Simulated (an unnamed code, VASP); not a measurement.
Si4Ge2Ru in VASP and in the unnamed code

```
Si Ge Ru
1.0
     3.99284   -3.96999    0.00000
     3.99284    3.96999    0.00000
     0.00000    0.00000    7.23673
Si Ge Ru
8 4 2
Direct
  0.47532 0.05850 0.75000
  0.94150 0.52468 0.75000
  0.05850 0.47532 0.25000
  0.52468 0.94150 0.25000
  0.66160 0.66160 0.50000
  0.66160 0.66160 0.00000
  0.33840 0.33840 0.50000
  0.33840 0.33840 0.00000
  0.16035 0.83965 0.47304
  0.16035 0.83965 0.02696
  0.83965 0.16035 0.52696
  0.83965 0.16035 0.97304
  0.64517 0.35483 0.25000
  0.35483 0.64517 0.75000
```

Alike in both runs: functional PBE; k mesh 6 × 6 × 4; occupations gaussian, width 0.1 eV; no spin polarisation.

The unnamed code relaxed the structure, and its values are those at the end. VASP's run is a single point on that final structure, the one shown.

```csv
,VASP,unnamed code
version,VASP 6.6.1,unnamed code
potentials or method,"VASP PAW PBE potentials, release 64 (Si, Ge_d, Ru_pv)","scalar-relativistic, plane waves, PAW"
plane-wave cutoff (eV),520,420
valence electrons in the cell,116,120
```

```tsv
	VASP	unnamed code	unnamed code less VASP
gap on the k mesh at the Fermi level (eV)	none	none	-
pressure (GPa)	0.0	0.0	+0.01
rms of the force components (eV/Å)	0.005	0.001	-0.0035
```

A gap of «none» marks a metal or a gap that the smearing closes. VASP's potentials hold 116 valence electrons a cell and the unnamed code's 120, so a difference there can come from the potentials and not from the codes.

Cost of the runs:

- unnamed code: 5.1 min of wall time on 1 thread of an Arm Neoverse V2, started by `dft run input.yaml --threads 1 --pin off --max-ram 2560MiB --backend cpu --events-out ev --progress --plain --runs-dir out`.

Each time is that of a single run on a host shared with other jobs, which can slow it. The unnamed code's time covers its whole relaxation, of 7 steps. The unnamed code was a development build. These times show the scale of the cost.
